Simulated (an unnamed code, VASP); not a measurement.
**SnO in VASP and in the unnamed code**

```
Sn O
1.0
     2.69046   -2.69048    0.00000
     2.69046    2.69048    0.00000
     0.00000    0.00000    9.49482
Sn O
4 4
Direct
  0.99919 0.00081 0.97880
  0.00081 0.99919 0.52093
  0.50081 0.49919 0.23607
  0.49919 0.50081 0.77820
  0.00076 0.49924 0.37850
  0.99920 0.50080 0.87850
  0.50076 0.99924 0.37850
  0.49920 0.00080 0.87850
```

Change from the starting cell: mode 11 (199.4 1/cm) frozen in, largest displacement -0.200 Å.

Alike in both runs: task single point; functional PBEsol; k mesh 10 × 10 × 4; occupations gaussian, width 0.15 eV; no spin polarisation.

|  | VASP | unnamed code |
| --- | --- | --- |
| version | VASP 6.6.1 | unnamed code |
| potentials or method | VASP PAW PBE potentials, release 64 (Sn_d, O) | scalar-relativistic, plane waves, PAW |
| plane-wave cutoff (eV) | 520 | 420 |
| valence electrons in the cell | 80 | 80 |

The unnamed code gave:

- pressure (GPa): 2.2
- traceless stress, the component that is largest in VASP (GPa): -4.43
- rms of the force components (eV/Å): 1.359

Task: Estimate VASP's values.

Result: Pressure (GPa): 2.4; traceless stress, the component that is largest in VASP (GPa): -4.50; rms of the force components (eV/Å): 1.371.

VASP's potentials were made for PBE, not for PBEsol. Atom by atom the forces differ by 0.033 eV/Å (rms over components).

Cost of the runs:

|  | VASP | unnamed code |
| --- | --- | --- |
| wall time | not given | 46 s |
| run on | 1 core | 2 threads |
| processor | Intel Xeon Platinum 8488C (Sapphire Rapids) | Intel Xeon at 2.5 GHz (Skylake/Cascade Lake) |
| launch command | `mpirun -np 1 vasp_std > vasp.out` | `dft run input.yaml --threads 2 --pin off --max-ram 5120MiB --backend cpu --events-out ev --progress --plain --runs-dir out` |

Each time is that of a single run on a host shared with other jobs, which can slow it. A time includes anything else that the run computed. The unnamed code was a development build.
